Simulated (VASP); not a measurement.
Write the native input for VASP 6.6.1 that does the following.

```
Task                   : single point
Functional             : LDA
Potentials or basis    : VASP PAW LDA potentials, release 64 (Ti_sv, O)
Cutoff                 : 600 eV
k mesh                 : 8 × 8 × 6
Occupations            : gaussian, width 0.05 eV
Spin                   : no spin polarisation
Dipole correction      : no
Further INCAR settings : ALGO = Normal; EDIFF = 1e-06; NBANDS = 33
```

The structure of TiO2 lies in POSCAR:

```
TiO2
1.0
    2.5646510391     -2.6439844221     -0.0194580017
    2.5646510391      2.6439844221     -0.0194580017
   -2.5293920909      0.0000000000      4.7475905479
Ti O
2 4
Direct
    0.1250838811      0.8749161189      0.2500000000
    0.8749161189      0.1250838811      0.7500000000
    0.3329229847      0.0831208130      0.6659429413
    0.6670770153      0.9168791870      0.3340570587
    0.9168791870      0.6670770153      0.8340570587
    0.0831208130      0.3329229847      0.1659429413
```

This cell differs from its parent crystal: strain -0.0300 x Voigt [1, 0, 0, 0, 0, 0].

One way to write it, as run:

INCAR

```
SYSTEM = TiO2
  PREC = Accurate
  ENCUT = 600
  EDIFF = 1E-6
  ISMEAR = 0
  SIGMA = 0.05
  LREAL = .False.
  LASPH = .True.
  NELM = 120
  ALGO = Normal
  ISIF = 2
  LWAVE = .False.
  LCHARG = .True.
  LELF = .True.
  LVHAR = .True.
  NBANDS = 33
  GGA_COMPAT = .False.
```

KPOINTS

```
Automatic mesh
0
Gamma
  8 8 6
  0 0 0
```

Potentials or basis: VASP PAW LDA potentials, release 64 (Ti_sv, O).

Run with:

```sh
$ cat potpaw_LDA.64/Ti_sv/POTCAR potpaw_LDA.64/O/POTCAR > POTCAR
$ mpirun -np 1 vasp_std > vasp.out
```

It gave:

The pressure is 8.8 GPa. The largest force is 0.027 eV/Å and the band gap on the k mesh is 2.15 eV (least direct gap 2.48 eV).

Caveat: the cell differs from its parent crystal (strain -0.0300 x Voigt [1, 0, 0, 0, 0, 0]); the stress differs along the axes, from 6 to 12 GPa.

Run time: 6.5 min on 1 thread of Oxide Virtual Turin-like Processor, with other jobs on the host, peak memory 0.3 GiB.
